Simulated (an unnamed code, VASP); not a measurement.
One calculation of As2CO3, two programs

Contents of INCAR:

```
  ALGO = Normal
  EDIFF = 1E-7
  EDIFFG = -0.04
  ENCUT = 600
  GGA = PE
  IBRION = 2
  ISIF = 3
  ISMEAR = 0
  LASPH = True
  LCHARG = False
  LREAL = False
  LWAVE = False
  NELM = 60
  NSW = 90
  PREC = Accurate
  SIGMA = 0.1
```

The input KPOINTS:

```
k-points
0
Gamma
  6 6 6
```

The input POSCAR:

```
As2CO3
1.0
    5.2194795700      0.0000000000      0.0000000000
   -2.6097397800      4.5202019000      0.0000000000
    0.0000000000      0.0000000000      3.6599157200
As C O
2 1 3
Direct
    0.3333333300      0.6666666700      0.0000000000
    0.6666666700      0.3333333300      0.0000000000
    0.0000000000      0.0000000000      0.0000000000
    0.5000000000      0.0000000000      0.5000000000
    0.0000000000      0.5000000000      0.5000000000
    0.5000000000      0.5000000000      0.5000000000
```

Input for the unnamed code:

```yaml
crystal:
  lattice:
    - [5.21947957, 0.0, 0.0]
    - [-2.60973978, 4.5202019, 0.0]
    - [0.0, 0.0, 3.65991572]
  atoms:
    - { symbol: As, position: [0.33333333, 0.66666667, 0.0] }
    - { symbol: As, position: [0.66666667, 0.33333333, 0.0] }
    - { symbol: C, position: [0.0, 0.0, 0.0] }
    - { symbol: O, position: [0.5, 0.0, 0.5] }
    - { symbol: O, position: [0.0, 0.5, 0.5] }
    - { symbol: O, position: [0.5, 0.5, 0.5] }
basis:
  ecutwfc: 420
kpoints:
  mp_grid: { grid: [6, 6, 6] }
hamiltonian:
  xc: pbe
scf:
  occupations: { method: gaussian, width: 0.1 }
  lower_state_search: "off"
output:
  forces: true
  stress: true
  eigenvalues: true
relax:
  adjacent_minimum: "off"
  f_tol: 0.04
  max_steps: 70
  cell: { stress_tol: 0.4 }
```

Change from the starting cell: species swapped into the LaAl2Pt3 type (P6/mmm, No. 191).

Alike in both runs: task relaxation of cell and atoms; functional PBE; k mesh 6 × 6 × 6; occupations gaussian, width 0.1 eV; no spin polarisation.

|  | VASP | unnamed code |
| --- | --- | --- |
| version | VASP 6.6.1 | unnamed code |
| potentials or method | VASP PAW PBE potentials, release 64 (As, C, O) | scalar-relativistic, plane waves, PAW |
| plane-wave cutoff (eV) | 600 | 420 |
| valence electrons in the cell | 32 | 52 |

VASP gave:

```
gap on the k mesh at the Fermi level, each at its own relaxed structure (eV)  : none
relaxed volume (Å³/atom)                                                      : 13.02
relaxed length of the cell vector where the two differ most in proportion (Å) : 5.609
```

Task: Which values does the unnamed code return?

Result: gap on the k mesh at the Fermi level, each at its own relaxed structure (eV): none; relaxed volume (Å³/atom): 13.00; relaxed length of the cell vector where the two differ most in proportion (Å): 5.601.

A gap of «none» marks a metal or a gap that the smearing closes. VASP's potentials hold 32 valence electrons a cell and the unnamed code's 52, so a difference there can come from the potentials and not from the codes.

Run times:

|  | unnamed code | VASP |
| --- | --- | --- |
| wall time | 93 s | not given |
| run on | 1 thread | 1 core |
| processor | Arm Neoverse N1 | AMD EPYC 9R45 (Zen 5) |
| launch command | `dft run input.yaml --threads 1 --pin off --max-ram 2560MiB --backend cpu --events-out ev --progress --plain --runs-dir out` | `mpirun -np 1 vasp_std > vasp.out` |

Each run was timed once on a shared host, so it is rough. The unnamed code's time covers its whole relaxation, of 10 steps. The unnamed code was a development build. These times show the scale of the cost.
